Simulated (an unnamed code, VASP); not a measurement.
# Two plane-wave programs on PPb2

The input INCAR:

```
SYSTEM = PPb2
PREC = Accurate
ENCUT = 600
EDIFF = 1E-6
ISMEAR = 0
SIGMA = 0.1
LREAL = .False.
LASPH = .True.
NELM = 80
ALGO = Normal
ISIF = 3
LWAVE = .False.
LCHARG = .False.
GGA = PE
IBRION = 2
NSW = 90
EDIFFG = -0.04
```

The input KPOINTS:

```
regular mesh
0
Gamma
  4 4 4
  0 0 0
```

Contents of POSCAR:

```
PPb2
1.0
    0.0000000000      3.3805275785      3.3805275785
    3.3805275785      0.0000000000      3.3805275785
    3.3805275785      3.3805275785      0.0000000000
P Pb
1 2
Direct
    0.0000000000      0.0000000000      0.0000000000
    0.2500000000      0.2500000000      0.2500000000
    0.7500000000      0.7500000000      0.7500000000
```

Input for the unnamed code:

```yaml
crystal:
  lattice:
    - [0.0, 3.3805275785, 3.3805275785]
    - [3.3805275785, 0.0, 3.3805275785]
    - [3.3805275785, 3.3805275785, 0.0]
  atoms:
    - { symbol: P, position: [0.0, 0.0, 0.0] }
    - { symbol: Pb, position: [0.25, 0.25, 0.25] }
    - { symbol: Pb, position: [0.75, 0.75, 0.75] }
basis:
  ecutwfc: 420
kpoints:
  mp_grid: { grid: [4, 4, 4] }
hamiltonian:
  xc: pbe
scf:
  occupations: { method: gaussian, width: 0.1 }
  lower_state_search: "off"
output:
  forces: true
  stress: true
  eigenvalues: true
relax:
  adjacent_minimum: "off"
  f_tol: 0.04
  max_steps: 70
  cell: { stress_tol: 0.4 }
```

Alike in both runs: task relaxation of cell and atoms; functional PBE; k mesh 4 × 4 × 4; occupations gaussian, width 0.1 eV; no spin polarisation.

|  | VASP | unnamed code |
| --- | --- | --- |
| version | VASP 6.6.1 | unnamed code |
| potentials or method | VASP PAW PBE potentials, release 64 (P, Pb_d), cutoff 600 eV | scalar-relativistic, plane waves, PAW |
| valence electrons in the cell | 33 | 33 |

The unnamed code gave:

| Item | Value |
| --- | --- |
| gap on the k mesh at the Fermi level, each at its own relaxed structure (eV) | none |
| relaxed volume (Å³/atom) | 29.98 |
| relaxed cell length with the largest relative difference (Å) | 5.029 |

**Question.** What did VASP give for the same quantities?

**Answer.** gap on the k mesh at the Fermi level, each at its own relaxed structure (eV): none; relaxed volume (Å³/atom): 30.02; relaxed cell length with the largest relative difference (Å): 5.031.

A gap of «none» marks a metal or a gap that the smearing closes.

The k mesh is coarse, so the values compare programs but aren't converged. Spin-orbit coupling is off throughout. Noted on VASP's run: the volume moved by over 15 %.

Cost of the runs:

- unnamed code: 2.8 s of wall time on 1 thread of an Intel Xeon 6975P-C (Granite Rapids), started by `dft run input.yaml --threads 1 --pin off --max-ram 2560MiB --backend cpu --events-out ev --progress --plain --runs-dir out`.

Each run was timed once on a host shared with other jobs, which can slow it. The unnamed code's time covers its whole relaxation, of 4 steps. The unnamed code was a development build.
